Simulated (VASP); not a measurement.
# C (Fmm2) in VASP: single point with r2SCAN

Aim: the single point of C with r2SCAN.

Everything below comes from runs of VASP 6.6.1. Logs are shortened: lines on timing, memory, paths and dates and some standing lists are left out, and cuts for length are marked.

**1. The cell of the first run**

The structure is orthorhombic, space group Fmm2 (No. 42). The conventional cell has a = 2.510 Å, b = 33.121 Å, c = 4.347 Å, α = 90.00°, β = 90.00°, γ = 90.00°. Within 2.1 Å of C (site symmetry m) lie 4 C at 1.54 Å. Within 2.1 Å of C (site symmetry m) lie 4 C at 1.54 Å. Within 2.1 Å of C (site symmetry m) lie 4 C at 1.54 Å. C (site symmetry m) has 4 C at 1.54 Å within 2.1 Å. Within 2.1 Å of C (site symmetry m) lie 4 C at 1.54 to 1.57 Å. Within 2.1 Å of C (site symmetry m) lie 4 C at 1.54 to 1.57 Å. Within 2.1 Å of C (site symmetry m) lie 5 C at 1.54 to 2.01 Å. C (site symmetry m) has 4 C at 1.54 to 1.57 Å within 2.1 Å.

**2. Single point, r2SCAN (the part above a cut slid along it)**

POSCAR

```
C
1.0
   -2.5098396889      0.0000000000      0.0000000000
   -1.2549198445     -2.1735849300      0.0000000000
   -1.8823797667     -1.0867924650     16.5606492275
C
16
Direct
   -0.3357333692     -0.3357333692      0.6714667384
   -0.0857333692     -0.0857333692      0.1714667384
   -0.4607333692      0.5392666308      0.9214667384
   -0.2107333692      0.7892666308      0.4214667384
   -0.4142666308     -0.4142666308      0.8285332616
   -0.1642666308     -0.1642666308      0.3285332616
   -0.0392666308      0.9607333692      0.0785332616
   -0.2892666308      0.7107333692      0.5785332616
   -0.0180407192     -0.0180407192      0.7027481051
    0.2319592808      0.2319592808      0.2027481051
    0.1902926141      0.1902926141      0.9527481051
    0.4402926141      0.4402926141      0.4527481051
   -0.0652926141     -0.0652926141      0.7972518949
    0.1847073859      0.1847073859      0.2972518949
    0.6430407192      0.6430407192      0.0472518949
    0.3930407192      0.3930407192      0.5472518949
```

INCAR.step1

```
PREC     = Accurate       # precision mode
ENCUT    = 520            # plane-wave cutoff, eV
ISMEAR   = 0              # smearing method
SIGMA    = 0.05           # smearing width, eV
LREAL    = Auto         
LASPH    = True           # aspherical terms in the spheres
NELM     = 80             # most SCF steps
NBANDS   = 46             # bands
ISYM     = 0            
GGA      = PE             # functional
ALGO     = Normal         # electronic algorithm
EDIFF    = 1E-4           # SCF threshold, eV
LWAVE    = True           # write WAVECAR
LCHARG   = False          # write CHGCAR
```

INCAR.step2

```
PREC     = Accurate       # precision mode
ENCUT    = 520            # plane-wave cutoff, eV
EDIFF    = 1E-6           # SCF threshold, eV
ISMEAR   = 0              # smearing method
SIGMA    = 0.05           # smearing width, eV
LREAL    = Auto         
LASPH    = True           # aspherical terms in the spheres
NELM     = 80             # most SCF steps
ALGO     = Normal         # electronic algorithm
ISIF     = 2              # what is computed and relaxed
LWAVE    = False          # write WAVECAR
LCHARG   = False          # write CHGCAR
METAGGA  = R2SCAN         # meta-GGA
LMIXTAU  = True         
NBANDS   = 46             # bands
ISYM     = 0            
ISTART   = 1
```

KPOINTS

```
Automatic mesh
0
Gamma
  10 10 2
```

Potentials or basis: VASP PAW PBE potentials, release 64 (C).

Started as:

```console
$ cat potpaw_PBE.64/C/POTCAR > POTCAR
$ cp INCAR.step1 INCAR
$ mpirun -np 1 vasp_std > vasp.out
$ cp INCAR.step2 INCAR
$ mpirun -np 1 vasp_std > vasp.out
```

OUTCAR:

```text
PREC = Accurate
   ENCUT = 520
   EDIFF = 1E-6
   ISMEAR = 0
   LREAL = Auto
   LASPH = True
   NELM = 80
   ISIF = 2
   METAGGA = R2SCAN
   ISYM = 0
   ISTART = 1

 ion  position               nearest neighbor table
   1  0.664  0.664  0.671-   9 1.54   9 1.54   9 1.54   8 1.54
   2  0.914  0.914  0.171-  10 1.54  10 1.54  10 1.54   7 1.54
   3  0.539  0.539  0.921-  11 1.54  11 1.54  11 1.54   5 1.54
   4  0.789  0.789  0.421-  12 1.54  12 1.54  12 1.54   6 1.54
   5  0.586  0.586  0.829-  13 1.54  13 1.54  13 1.54   3 1.54
   6  0.836  0.836  0.329-  14 1.54  14 1.54  14 1.54   4 1.54
   7  0.961  0.961  0.079-  15 1.54  15 1.54  15 1.54   2 1.54
   8  0.711  0.711  0.579-  16 1.54  16 1.54  16 1.54   1 1.54
   9  0.982  0.982  0.703-   1 1.54   1 1.54   1 1.54  13 1.57
  10  0.232  0.232  0.203-   2 1.54   2 1.54   2 1.54  14 1.57
  11  0.190  0.190  0.953-   3 1.54   3 1.54   3 1.54  15 2.01  15 2.01
  12  0.440  0.440  0.453-   4 1.54   4 1.54   4 1.54  16 1.57
  13  0.935  0.935  0.797-   5 1.54   5 1.54   5 1.54   9 1.57
  14  0.185  0.185  0.297-   6 1.54   6 1.54   6 1.54  10 1.57
  15  0.643  0.643  0.047-   7 1.54   7 1.54   7 1.54  11 2.01  11 2.01
  16  0.393  0.393  0.547-   8 1.54   8 1.54   8 1.54  12 1.57

IMPORTANT INFORMATION: All symmetrisations will be switched off!
NOSYMM: (Re-)initialisation of all symmetry stuff for point group C_1.

----------------------------------------------------------------------------------------

                                     Primitive cell

  volume of cell :      90.3441

  direct lattice vectors                    reciprocal lattice vectors
    -2.509839689  0.000000000  0.000000000    -0.398431822  0.230034720 -0.030192053
    -1.254919845 -2.173584930  0.000000000     0.000000000 -0.460069439 -0.030192053
    -1.882379767 -1.086792465 16.560649228     0.000000000  0.000000000  0.060384106

  length of vectors
     2.509839689  2.509839689 16.702681649     0.461059052  0.461059052  0.060384106

  position of ions in fractional coordinates (direct lattice)
     0.664266631  0.664266631  0.671466738
     0.914266631  0.914266631  0.171466738
     0.539266631  0.539266631  0.921466738
     0.789266631  0.789266631  0.421466738
     0.585733369  0.585733369  0.828533262
     0.835733369  0.835733369  0.328533262
[... 8 lines left out ...]
     0.643040719  0.643040719  0.047251895
     0.393040719  0.393040719  0.547251895

  ion indices of the primitive-cell ions
   primitive index   ion index
                 1           1
                 2           2
                 3           3
                 4           4
                 5           5
                 6           6
[... 8 lines left out ...]
                15          15
                16          16

----------------------------------------------------------------------------------------

 KPOINTS: Automatic mesh

Automatic generation of k-mesh.
 Grid dimensions read from file:
 generate k-points for:   10   10    2

 Generating k-lattice:

  Cartesian coordinates                     Fractional coordinates (reciprocal lattice)
    -0.039843182  0.023003472 -0.003019205     0.100000000  0.000000000  0.000000000
     0.000000000 -0.046006944 -0.003019205     0.000000000  0.100000000  0.000000000
     0.000000000  0.000000000  0.030192053     0.000000000  0.000000000  0.500000000

  Length of vectors
     0.046105905  0.046105905  0.030192053

  Shift w.r.t. Gamma in fractional coordinates (k-lattice)
     0.000000000  0.000000000  0.000000000

 -----------------------------------------------------------------------------
|                                                                             |
|           W    W    AA    RRRRR   N    N  II  N    N   GGGG   !!!           |
|           W    W   A  A   R    R  NN   N  II  NN   N  G    G  !!!           |
|           W    W  A    A  R    R  N N  N  II  N N  N  G       !!!           |
|           W WW W  AAAAAA  RRRRR   N  N N  II  N  N N  G  GGG   !            |
|           WW  WW  A    A  R   R   N   NN  II  N   NN  G    G                |
|           W    W  A    A  R    R  N    N  II  N    N   GGGG   !!!           |
|                                                                             |
|     Your reciprocal lattice and k-lattice belong to different lattice       |
|     classes:                                                                |
|                                                                             |
|        The reciprocal lattice is body-centered orthorhombic,                |
|        whereas your k-lattice is base-centered monoclinic.                  |
|                                                                             |
|     Results are often still useful ...                                      |
|                                                                             |
 -----------------------------------------------------------------------------

 WARNING: IBZKPT: internal override: KBLOWUP is changed to .FALSE.
      ... skipping the blow-up phase ...

 Subroutine IBZKPT returns following result:
 ===========================================

 Found    104 irreducible k-points:

 Following reciprocal coordinates:
            Coordinates               Weight
  0.000000  0.000000  0.000000      1.000000
  0.100000  0.000000  0.000000      2.000000
  0.200000  0.000000  0.000000      2.000000
  0.300000  0.000000  0.000000      2.000000
  0.400000  0.000000  0.000000      2.000000
  0.500000  0.000000  0.000000      1.000000
[... 16 lines left out ...]
 -0.400000  0.200000 -0.000000      2.000000
 -0.300000  0.200000 -0.000000      2.000000
 [... further k-points ...]
   k-points           NKPTS =    104   k-points in BZ     NKDIM =    104   number of bands    NBANDS=     46
   number of dos      NEDOS =    301   number of ions     NIONS =     16
   total plane-waves  NPLWV =  50400
   dimension x,y,z NGX =    20 NGY =   20 NGZ =  126
   dimension x,y,z NGXF=    40 NGYF=   40 NGZF=  252
   ions per type =              16
   NGX,Y,Z   is equivalent  to a cutoff of  13.25, 13.25, 12.54 a.u.
   NGXF,Y,Z  is equivalent  to a cutoff of  26.50, 26.50, 25.08 a.u.
 SYSTEM =  unknown system
   PREC   = accura    normal or accurate (medium, high low for compatibility)
   ISTART =      1    job   : 0-new  1-cont  2-samecut
   ICHARG =      0    charge: 1-file 2-atom 10-const
   ISPIN  =      1    spin polarized calculation?
   LNONCOLLINEAR =      F non collinear calculations
   LSORBIT =      F    spin-orbit coupling
   LASPH  =      T    aspherical Exc in radial PAW
   ENCUT  =  520.0 eV  38.22 Ry    6.18 a.u.   4.67  4.67 31.06*2*pi/ulx,y,z
   NELM   =     80;   NELMIN=  2; NELMDL=  0     # of ELM steps
   EDIFF  = 0.1E-05   stopping-criterion for ELM
   LREAL  =      T    real-space projection
   EDIFFG = 0.1E-04   stopping-criterion for IOM
   NSW    =      0    number of steps for IOM
   IBRION =     -1    ionic relax: 0-MD 1-quasi-New 2-CG
   NFREE  =      0    steps in history (QN), initial steepest desc. (CG)
   ISIF   =      2    stress and relaxation
   ISYM   =      0    0-nonsym 1-usesym 2-fastsym
   POTIM  = 0.5000    time-step for ionic-motion
   TEBEG  =    0.0;   TEEND  =   0.0 temperature during run
   PSTRESS=    0.0 pullay stress
   NELECT =      64.0000    total number of electrons
   NUPDOWN=      -1.0000    fix difference up-down
   EMIN   =  10.00;   EMAX   =-10.00  energy-range for DOS
   EFERMI =   0.00;   METHOD = LEGACY
   ISMEAR =     0;   SIGMA  =   0.05  broadening in eV -4-tet -1-fermi 0-gaus
   EFERMI_NEDOS =   21; number of points for ismear=-14 and -15
   IALGO  =     38    algorithm
   IMIX   =      4    mixing-type and parameters
     AMIX     =   0.40;   BMIX     =  1.00
     AMIX_MAG =   1.60;   BMIX_MAG =  1.00
  volume/ion in A,a.u.               =       5.65        38.10
  Fermi-wavevector in a.u.,A,eV,Ry     =   1.459379  2.757827 28.977523  2.129788
  Thomas-Fermi vector in A             =   2.575953
   LORBIT       =      0    0 simple, 1 ext, 2 COOP (PROOUT), +10 PAW based schemes
   METAGGA = R2SCAN    functional components
   LHFCALC =     F    Hartree Fock is set to
   AEXX    =    0.0000 exact exchange contribution
   IVDW    =     0    specifies the selected vdW correction
   LEPSILON=     F    determine dielectric tensor
   LRPA    =     F    only Hartree local field effects (RPA)
 non-spin polarized calculation
 Gauss-broadening in eV      SIGMA  =   0.05
  energy-cutoff  :      520.00
  volume of cell :       90.34
 maximum number of plane-waves:      2450
   NGX =  9   NGY =  9   NGZ = 61

 number of electron      63.9999999 magnetization

 Free energy of the ion-electron system (eV)
  ---------------------------------------------------
  ext. energy  EPLUGINS =         0.00000000
  ---------------------------------------------------
  free energy    TOTEN  =      -152.67335140 eV

  energy without entropy =     -152.67148295  energy(sigma->0) =     -152.67241717

 E-fermi :  10.0075     XC(G=0): -14.3127

 val. band max:        9.9954160084   @ k =   0.1000   0.0000   0.5000
 cond. band min:      10.0356431754   @ k =  -0.1000   0.1000   0.5000
 fundamental gap:      0.0402271670
 Fermi energy:        10.0075171575

 k-point     1 :       0.0000    0.0000    0.0000
  band No.  band energies     occupation
      1     -13.0005      2.00000
      2     -12.5558      2.00000
      3     -12.5014      2.00000
      4     -11.2863      2.00000
      5     -11.1204      2.00000
      6      -9.1182      2.00000
[... 36 lines left out ...]
     43      17.3943      0.00000
     44      17.5168      0.00000

 k-point     2 :       0.1000    0.0000    0.0000
  band No.  band energies     occupation
      1     -12.7401      2.00000
      2     -12.3203      2.00000
      3     -12.2167      2.00000
      4     -11.0672      2.00000
      5     -10.8264      2.00000
      6      -8.9580      2.00000
[... 1026 lines left out ...]
 k-point    24 :      -0.3000    0.2000   -0.0000
  band No.  band energies     occupation
      1      -8.2565      2.00000
      2      -7.8670      2.00000
      3      -7.7319      2.00000
      4      -6.7041      2.00000
      5      -6.4807      2.00000
      6      -4.9192      2.00000
[... 36 lines left out ...]
     43      20.1102      0.00000
     44      20.3183      0.00000

 [... further k-points ...]

 [bands above 44 left out]

------------------------ aborting loop because EDIFF is reached ----------------------------------------

  FORCE on cell =-STRESS in cart. coord.  units (eV):
  Direction    XX          YY          ZZ          XY          YZ          ZX
  --------------------------------------------------------------------------------------
  -------------------------------------------------------------------------------------
  Total        0.1443793     -2.7360104      9.2899265      2.4944905      0.0066109      0.0114506
  in kB        2.5604451    -48.5208469    164.7490454     44.2376949      0.1172382      0.2030670
  external PRESSURE =      39.5962145 kB  Pullay stress =       0.0000000 kB

 VOLUME and BASIS-vectors are now :
 -----------------------------------------------------------------------------
  energy-cutoff  :      520.00
  volume of cell :       90.34
      direct lattice vectors                 reciprocal lattice vectors
    -2.509839689  0.000000000  0.000000000    -0.398431822  0.230034720 -0.030192053
    -1.254919845 -2.173584930  0.000000000     0.000000000 -0.460069439 -0.030192053
    -1.882379767 -1.086792465 16.560649228     0.000000000  0.000000000  0.060384106

 POSITION                                       TOTAL-FORCE (eV/Angst)
 -----------------------------------------------------------------------------------
     -3.76476     -2.17358     11.11993         0.021694      0.012525      0.070229
     -3.76476     -2.17358      2.83960         0.340597      0.196644      0.647606
     -3.76476     -2.17358     15.26009         0.636017      0.367204      0.013178
     -3.76476     -2.17358      6.97976        -0.004750     -0.002743      0.061510
     -3.76476     -2.17358     13.72105         0.323175      0.186585     -0.647574
     -3.76476     -2.17358      5.44072         0.004240      0.002448     -0.070307
[... 8 lines left out ...]
     -2.50984     -1.44906      0.78252        -0.973362     -0.561971      3.397540
     -2.50984     -1.44906      9.06285         0.000023      0.000014      0.026662
 -----------------------------------------------------------------------------------
    total drift:                               -0.012583     -0.007264     -0.001542

  FREE ENERGIE OF THE ION-ELECTRON SYSTEM (eV)
  ---------------------------------------------------
  free  energy   TOTEN  =      -152.6733513950 eV

  energy  without entropy=     -152.6714829524  energy(sigma->0) =     -152.67241717
```

It took 16 min on 1 thread of Intel Xeon 6975P-C (Granite Rapids), shared host; peak memory 0.39 GiB.

What came out:

| Property | Result |
| --- | --- |
| Free energy | -152.6734 eV |
| Pressure | 4.0 GPa |
| Largest force | 3.579 eV/Å |
| Band gap on the k mesh | zero (bands 32 and 33 overlap by 0.29 eV) |

Forces on the atoms (eV/Å):
```
C    0.022  0.013  0.070
C    0.341  0.197  0.648
C    0.636  0.367  0.013
C   -0.005 -0.003  0.062
C    0.323  0.187 -0.648
C    0.004  0.002 -0.070
C    0.630  0.364 -0.013
C   -0.010 -0.006 -0.061
C   -0.008 -0.005 -0.099
C    0.008  0.005 -0.132
C   -0.968 -0.559 -3.394
C    0.006  0.003 -0.023
C    0.006  0.003  0.128
C   -0.011 -0.006  0.095
C   -0.973 -0.562  3.398
C    0.000  0.000  0.027
```

Stress tensor (GPa, compression positive):
```
 0.26  4.42  0.02
 4.42 -4.85  0.01
 0.02  0.01 16.47
```

Levels at points of the mesh, in eV from the Fermi level:
```csv
k point,band 29,band 30,band 31,band 32,band 33,band 34,band 35,band 36
"(0.00, 0.00, 0.00)",-0.34,-0.29,-0.23,0.21,5.26,5.55,5.64,5.75
"(0.50, 0.00, 0.00)",-4.41,-3.86,-3.47,-0.09,-0.08,4.79,5.09,5.47
"(0.00, 0.50, 0.00)",-4.41,-3.86,-3.47,-0.09,-0.08,4.79,5.09,5.47
"(0.50, 0.50, 0.00)",-4.03,-4.00,-3.28,-3.20,3.53,4.79,5.15,5.61
"(0.00, 0.00, 0.50)",-0.52,-0.31,-0.28,-0.12,5.45,5.53,5.60,5.96
"(0.50, 0.00, 0.50)",-4.41,-3.86,-3.47,-0.09,-0.08,4.79,5.09,5.47
"(0.00, 0.50, 0.50)",-4.41,-3.86,-3.47,-0.09,-0.08,4.79,5.09,5.47
"(0.50, 0.50, 0.50)",-4.68,-3.51,-3.45,-3.13,3.52,4.80,5.12,5.58
```

Caveat: the cell differs from its parent crystal (the part above a cut slid along it); the stress differs along the axes, from -5 to 16 GPa; the PAW data sets were made with another functional, which shifts forces and pressure a little.

The gap in the log of VASP goes by the Fermi energy; the results here count the filled bands.